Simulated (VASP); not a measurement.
Crystal: MoS2.

```
Mo S
1.0
     3.17302    0.00000    0.00000
    -1.58651    2.74792    0.00000
     0.00000    0.00000   12.43590
Mo S
2 4
Direct
  0.33333 0.66667 0.25000
  0.66667 0.33333 0.75000
  0.66667 0.33333 0.37510
  0.66667 0.33333 0.12490
  0.33333 0.66667 0.87510
  0.33333 0.66667 0.62490
```

Base run:

- Program: VASP 6.6.1
- Functional: r2SCAN
- Potentials or basis: VASP PAW PBE potentials, release 64 (Mo_sv, S)
- Cutoff: 520 eV
- k mesh: 12 × 12 × 2
- Occupations: gaussian, width 0.01 eV
- Spin: no spin polarisation

Its results: band gap on the k mesh 1.05 eV (least direct gap 1.75 eV); pressure 1.2 GPa; largest force 0.051 eV/Å.

Question: The run is repeated on the same cell with these changes: occupations from gaussian, width 0.01 eV to fermi-dirac, width 0.02 eV; dispersion from none to rVV10. What comes out?

Answer: Band gap on the k mesh 1.03 eV (least direct gap 1.75 eV); pressure 0.2 GPa; largest force 0.017 eV/Å.

Caveats: the PAW data sets were made with another functional, which shifts forces and pressure a little.

A k mesh can miss the band edges.

Run times: of two timed runs behind this (inputs of 6 atoms), the shorter needed 3.2 min of wall time and the longer 4.5 min, on one MPI rank of Intel Xeon 6975P-C (Granite Rapids). Of these: r2SCAN single point, 3.2 min. Launch command: `mpirun -np 1 vasp_std > vasp.out`. The hosts were shared, so the times are rough.
